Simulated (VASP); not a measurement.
# Si5Ge: relaxation of cell and atoms with PBE

Si5Ge:

```xyz
6
Lattice="4.6262 0.0000 0.0000 -2.3131 4.0064 0.0000 0.0000 0.0000 5.5847" Properties=species:S:1:pos:R:3 pbc="T T T"
Si    2.3131    0.0000    2.7923
Si   -1.1565    2.0032    2.7923
Si    1.1565    2.0032    2.7923
Si    0.0000    0.0000    3.6927
Si    0.0000    0.0000    1.8920
Ge    0.0000    0.0000    0.0000
```

The cell was generated, and may not be a known phase.

```
Program                : VASP 6.6.1
Task                   : relaxation of cell and atoms
Functional             : PBE
Potentials or basis    : VASP PAW PBE potentials, release 64 (Si, Ge_d)
Cutoff                 : 500 eV
k mesh                 : 4 × 4 × 3
Occupations            : gaussian, width 0.2 eV
Spin                   : no spin polarisation
Dipole correction      : no
Further INCAR settings : ALGO = Normal; EDIFF = 1e-07; IBRION = 2; EDIFFG = -0.08; NSW = 36; ISIF = 3
```

```json
{"Relaxed volume": "24.94 Å³/atom", "Relaxed cell": "a = 4.752 Å, b = 4.752 Å, c = 7.651 Å, α = 90.00°, β = 90.00°, γ = 120.00°", "Space group after relaxing (to 0.1 Å)": "P6/mmm (No. 191)", "Energy gained by relaxing": "1169.1 meV/atom", "Ionic steps": "12", "Pressure after relaxing": "0.2 GPa", "Largest force after relaxing": "0.070 eV/Å", "Band gap on the k mesh": "zero (bands 17 and 18 overlap by 0.63 eV)"}
```

Forces on the atoms (eV/Å):
```
Si   0.000  0.000  0.000
Si   0.000  0.000  0.000
Si   0.000  0.000  0.000
Si   0.000  0.000  0.070
Si   0.000  0.000 -0.070
Ge   0.000  0.000  0.000
```

Step by step:
```
step  energy change (eV)  largest force (eV/Å)  pressure (GPa)  volume (Å³)
   1              0.0000                5.7684           48.61       103.51
   2             -5.6024                0.5264           -6.89       197.29
   3             -6.7276                1.7868            0.95       147.06
   4             -6.7501                1.3820           -1.34       156.53
   5             -6.7561                1.4300           -1.07       155.20
   6             -6.9766                0.2747           -0.83       152.78
   7             -7.0003                0.0319           -0.56       151.90
   8             -7.0044                0.2881            0.13       150.08
   9             -7.0097                0.1660           -0.21       150.91
  10             -7.0097                0.1823           -0.18       150.82
  11             -7.0139                0.1158            0.07       150.12
  12             -7.0149                0.0698            0.25       149.65
```

Final structure:
```yaml
crystal:
  lattice:
    - [4.75234, 0.00000, 0.00000]
    - [-2.37617, 4.11565, 0.00000]
    - [0.00000, 0.00000, 7.65103]
  atoms:
    - { symbol: Si, position: [0.50000, 0.00000, 0.50000] }
    - { symbol: Si, position: [0.00000, 0.50000, 0.50000] }
    - { symbol: Si, position: [0.50000, 0.50000, 0.50000] }
    - { symbol: Si, position: [0.00000, 0.00000, 0.68551] }
    - { symbol: Si, position: [0.00000, 0.00000, 0.31449] }
    - { symbol: Ge, position: [0.00000, 0.00000, 0.00000] }
```

Levels at points of the mesh, in eV from the Fermi level:
| k point | band 14 | band 15 | band 16 | band 17 | band 18 | band 19 | band 20 | band 21 |
| --- | --- | --- | --- | --- | --- | --- | --- | --- |
| (0.00, 0.00, 0.00) | -4.47 | -2.88 | -0.23 | -0.22 | -0.22 | 0.57 | 0.57 | 1.77 |
| (0.50, 0.00, 0.00) | -1.63 | -1.37 | -0.51 | 0.07 | 0.32 | 0.39 | 0.57 | 1.33 |

Wall time 4.3 min on 1 thread of Intel Xeon 8481C (shared host), peak memory 0.23 GiB.

Caveat: the k points lie up to 0.38 Å⁻¹ apart in the final cell, too coarse for converged energies and pressures of a metal; the volume moved by over 15 % at a fixed basis, so the end points are rough; semilocal functionals underestimate gaps, and a narrow one can read as zero; the relaxation stopped at a loose force limit of 0.08 eV/Å, so its end isn't a converged minimum.
